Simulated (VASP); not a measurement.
# ZnSn2N (P-6m2) in VASP: single point with PBE

Aim: the single point of ZnSn2N with PBE.

Program: VASP 6.6.1. These are calculated values, not measurements. Logs are shortened: lines on timing, memory, paths and dates and some standing lists are left out, and cuts for length are marked.

## Step 1: The cell of the first run

Symmetry: P-6m2, No. 187, hexagonal system. The conventional cell has a = 3.357 Å, b = 3.357 Å, c = 7.786 Å, α = 90.00°, β = 90.00°, γ = 120.00°. Zn (site symmetry -6m2) has 6 Sn at 3.06 Å and 6 Zn at 3.36 Å within 4.0 Å. Sn (site symmetry 3m) has 3 N at 2.47 Å and 3 Zn at 3.06 Å and 7 Sn at 3.06 to 3.36 Å within 3.4 Å. Within 3.4 Å of N (site symmetry -6m2) lie 6 Sn at 2.47 Å and 6 N at 3.36 Å.

The cell was generated, and may not be a known phase.

## Step 2: Single point, PBE

File INCAR:

```
SYSTEM = ZnSn2N
PREC = Accurate
ENCUT = 600
EDIFF = 1E-6
ISMEAR = 0
SIGMA = 0.2
LREAL = .False.
LASPH = .True.
NELM = 120
ALGO = Normal
ISIF = 2
LWAVE = .False.
LCHARG = .False.
GGA = PE
NBANDS = 30
GGA_COMPAT = .False.
```

File KPOINTS:

```
regular mesh
0
Gamma
  6 6 4
  0 0 0
```

File POSCAR:

```
ZnSn2N
1.0
    3.3570117696      0.0000000000      0.0000000000
   -1.6785058848      2.9072574733      0.0000000000
    0.0000000000      0.0000000000      7.7859856129
Zn Sn N
1 2 1
Direct
    0.3333333333      0.6666666667      0.0000000000
    0.0000000000      0.0000000000      0.6965617484
    0.0000000000      0.0000000000      0.3034382516
    0.6666666667      0.3333333333      0.5000000000
```

Potentials or basis: VASP PAW PBE potentials, release 64 (Zn, Sn_d, N).

Launch:

```bash
$ cat potpaw_PBE.64/Zn/POTCAR potpaw_PBE.64/Sn_d/POTCAR potpaw_PBE.64/N/POTCAR > POTCAR
$ mpirun -np 1 vasp_std > vasp.out
```

OUTCAR:

```text
SYSTEM = ZnSn2N
   PREC = Accurate
   ENCUT = 600
   EDIFF = 1E-6
   ISMEAR = 0
   LREAL = .False.
   LASPH = .True.
   NELM = 120
   ISIF = 2
   GGA = PE

 ion  position               nearest neighbor table
   1  0.333  0.667  0.000-   2 3.06   3 3.06   2 3.06   3 3.06   2 3.06   3 3.06
   2  0.000  0.000  0.697-   4 2.47   4 2.47   4 2.47   1 3.06   1 3.06   1 3.06   3 3.06
   3  0.000  0.000  0.303-   4 2.47   4 2.47   4 2.47   1 3.06   1 3.06   1 3.06   2 3.06
   4  0.667  0.333  0.500-   2 2.47   3 2.47   2 2.47   3 2.47   2 2.47   3 2.47

  LATTYP: Found a hexagonal cell.
 ALAT       =     3.3570117696
 C/A-ratio  =     2.3193203204

  Lattice vectors:

 A1 = (   3.3570117696,   0.0000000000,   0.0000000000)
 A2 = (  -1.6785058848,   2.9072574733,   0.0000000000)
 A3 = (   0.0000000000,   0.0000000000,   7.7859856129)

Analysis of symmetry for initial positions (statically):
=====================================================================
 Subroutine PRICEL returns:
 Original cell was already a primitive cell.

 Routine SETGRP: Setting up the symmetry group for a
 hexagonal supercell.

 Subroutine GETGRP returns: Found 12 space group operations
 (whereof 12 operations were pure point group operations)
 out of a pool of 24 trial point group operations.

The static configuration has the point symmetry D_3h.

Analysis of symmetry for dynamics (positions and initial velocities):
=====================================================================
 Subroutine PRICEL returns:
 Original cell was already a primitive cell.

 Routine SETGRP: Setting up the symmetry group for a
 hexagonal supercell.

 Subroutine GETGRP returns: Found 12 space group operations
 (whereof 12 operations were pure point group operations)
 out of a pool of 24 trial point group operations.

The dynamic configuration has the point symmetry D_3h.

 Subroutine INISYM returns: Found 12 space group operations
 (whereof 12 operations are pure point group operations),
 and found     1 'primitive' translations

----------------------------------------------------------------------------------------

                                     Primitive cell

  volume of cell :      75.9889

  direct lattice vectors                    reciprocal lattice vectors
[... 84 lines left out ...]
   LASPH  =      T    aspherical Exc in radial PAW
   ENCUT  =  600.0 eV  44.10 Ry    6.64 a.u.   6.70  6.70 15.55*2*pi/ulx,y,z
   NELM   =    120;   NELMIN=  2; NELMDL= -5     # of ELM steps
   EDIFF  = 0.1E-05   stopping-criterion for ELM
   LREAL  =      F    real-space projection
   EDIFFG = 0.1E-04   stopping-criterion for IOM
   NSW    =      0    number of steps for IOM
   IBRION =     -1    ionic relax: 0-MD 1-quasi-New 2-CG
   NFREE  =      0    steps in history (QN), initial steepest desc. (CG)
   ISIF   =      2    stress and relaxation
   ISYM   =      2    0-nonsym 1-usesym 2-fastsym
   POTIM  = 0.5000    time-step for ionic-motion
   TEBEG  =    0.0;   TEEND  =   0.0 temperature during run
   PSTRESS=    0.0 pullay stress
   NELECT =      45.0000    total number of electrons
   NUPDOWN=      -1.0000    fix difference up-down
   EMIN   =  10.00;   EMAX   =-10.00  energy-range for DOS
   EFERMI =   0.00;   METHOD = LEGACY
   ISMEAR =     0;   SIGMA  =   0.20  broadening in eV -4-tet -1-fermi 0-gaus
   EFERMI_NEDOS =   21; number of points for ismear=-14 and -15
   IALGO  =     38    algorithm
   IMIX   =      4    mixing-type and parameters
     AMIX     =   0.40;   BMIX     =  1.00
     AMIX_MAG =   1.60;   BMIX_MAG =  1.00
  volume/ion in A,a.u.               =      19.00       128.20
  Fermi-wavevector in a.u.,A,eV,Ry     =   1.374767  2.597932 25.714788  1.889984
  Thomas-Fermi vector in A             =   2.500163
   LORBIT       =      0    0 simple, 1 ext, 2 COOP (PROOUT), +10 PAW based schemes
   GGA     = PE    functional components
   LHFCALC =     F    Hartree Fock is set to
   AEXX    =    0.0000 exact exchange contribution
   IVDW    =     0    specifies the selected vdW correction
   LEPSILON=     F    determine dielectric tensor
   LRPA    =     F    only Hartree local field effects (RPA)
 non-spin polarized calculation
 Gauss-broadening in eV      SIGMA  =   0.20
  energy-cutoff  :      600.00
  volume of cell :       75.99
 maximum number of plane-waves:      2569
 NGX is ok and might be reduce to    28

 number of electron      44.9999987 magnetization

 Free energy of the ion-electron system (eV)
  ---------------------------------------------------
  ext. energy  EPLUGINS =         0.00000000
  ---------------------------------------------------
  free energy    TOTEN  =       -15.38931605 eV

  energy without entropy =      -15.35962704  energy(sigma->0) =      -15.37447155

 E-fermi :   6.8605     XC(G=0): -10.7782

 val. band max:        6.8278493240   @ k =   0.3333   0.1667   0.5000
 cond. band min:       6.9687999778   @ k =   0.3333   0.1667   0.5000
 fundamental gap:      0.1409506538
 Fermi energy:         6.8604721938

 k-point     1 :       0.0000    0.0000    0.0000
  band No.  band energies     occupation
      1     -14.7948      2.00000
      2     -14.6994      2.00000
      3     -14.6994      2.00000
      4     -14.6870      2.00000
      5     -14.6870      2.00000
      6     -14.6299      2.00000
[... 682 lines left out ...]
     29      12.4970      0.00000
     30      13.7625      0.00000

------------------------ aborting loop because EDIFF is reached ----------------------------------------

  FORCE on cell =-STRESS in cart. coord.  units (eV):
  Direction    XX          YY          ZZ          XY          YZ          ZX
  --------------------------------------------------------------------------------------
  -------------------------------------------------------------------------------------
  Total        0.1303190      0.1303190     -0.0400100      0.0000000     -0.0000000      0.0000000
  in kB        2.7476932      2.7476932     -0.8435865      0.0000000     -0.0000000      0.0000000
  external PRESSURE =       1.5506000 kB  Pullay stress =       0.0000000 kB

 VOLUME and BASIS-vectors are now :
 -----------------------------------------------------------------------------
  energy-cutoff  :      600.00
  volume of cell :       75.99
      direct lattice vectors                 reciprocal lattice vectors
     3.357011770  0.000000000  0.000000000     0.297883972  0.171983391  0.000000000
    -1.678505885  2.907257473  0.000000000     0.000000000  0.343966783  0.000000000
     0.000000000  0.000000000  7.785985613     0.000000000  0.000000000  0.128435891

 POSITION                                       TOTAL-FORCE (eV/Angst)
 -----------------------------------------------------------------------------------
     -0.00000      1.93817      0.00000        -0.000000      0.000000      0.000000
      0.00000      0.00000      5.42342         0.000000     -0.000000     -0.044785
      0.00000      0.00000      2.36257        -0.000000     -0.000000      0.044785
      1.67851      0.96909      3.89299         0.000000     -0.000000      0.000000
 -----------------------------------------------------------------------------------
    total drift:                               -0.000001      0.000000     -0.000000

  FREE ENERGIE OF THE ION-ELECTRON SYSTEM (eV)
  ---------------------------------------------------
  free  energy   TOTEN  =       -15.3893160549 eV

  energy  without entropy=      -15.3596270363  energy(sigma->0) =      -15.37447155
```

It took 93 s on 1 thread of Intel Xeon 8481C, shared host; peak memory 0.24 GiB.

Results:

```yaml
Free_energy: -15.3893 eV
Pressure: 0.2 GPa
Largest_force: 0.045 eV/Å
Band_gap_on_the_k_mesh: zero (an odd number of electrons rules out a gap without spin polarisation)
```

Forces on the atoms (eV/Å):
```
Zn   0.000  0.000  0.000
Sn   0.000  0.000 -0.045
Sn   0.000  0.000  0.045
N    0.000  0.000  0.000
```

Caveat: the k points lie up to 0.36 Å⁻¹ apart, too coarse for converged energies and pressures of a metal; spin-orbit coupling is left out, which moves the levels of the heavy elements.

The gap in the log of VASP goes by the Fermi energy; the results here count the filled bands.